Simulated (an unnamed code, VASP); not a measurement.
Two plane-wave programs on TiB2

```
CELL_PARAMETERS angstrom
4.07840 0.00000 0.00000
-2.03920 3.53200 0.00000
0.00000 0.00000 4.93159
ATOMIC_POSITIONS crystal
Ti 0.33333 0.66667 0.25000
Ti 0.66667 0.33333 0.75000
B 0.00000 0.00000 0.00000
B 0.00000 0.00000 0.50000
B 0.66667 0.33333 0.25000
B 0.33333 0.66667 0.75000
```

Alike in both runs: task relaxation of cell and atoms; functional PBE; k mesh 6 × 6 × 4; occupations gaussian, width 0.1 eV; no spin polarisation.

|  | VASP | unnamed code |
| --- | --- | --- |
| version | VASP 6.6.1 | unnamed code |
| potentials or method | VASP PAW PBE potentials, release 64 (Ti_sv, B), cutoff 600 eV | scalar-relativistic, plane waves, PAW |
| valence electrons in the cell | 36 | 36 |

VASP gave:

| Quantity | Value |
| --- | --- |
| gap on the k mesh at the Fermi level, each at its own relaxed structure (eV) | none |
| relaxed volume (Å³/atom) | 9.35 |
| relaxed cell length with the largest relative difference (Å) | 3.871 |

What did the unnamed code give for the same quantities?

gap on the k mesh at the Fermi level, each at its own relaxed structure (eV): none; relaxed volume (Å³/atom): 9.34; relaxed cell length with the largest relative difference (Å): 3.869.

A gap of «none» marks a metal or a gap that the smearing closes.

Noted on VASP's run: the volume moved by over 15 %.

Time and hardware:

|  | VASP | unnamed code |
| --- | --- | --- |
| wall time | not given | 15 s |
| run on | 1 core | 1 thread |
| processor | Intel Xeon 8259CL | Intel Xeon at 2.7 GHz |
| launch command | `mpirun -np 1 vasp_std > vasp.out` | `dft run input.yaml --threads 1 --pin off --max-ram 2560MiB --backend cpu --events-out ev --progress --plain --runs-dir out` |

Each time is that of a single run on a host shared with other jobs, which can slow it. The unnamed code's time covers its whole relaxation, of 6 steps. The unnamed code was a development build. These times show the scale of the cost.
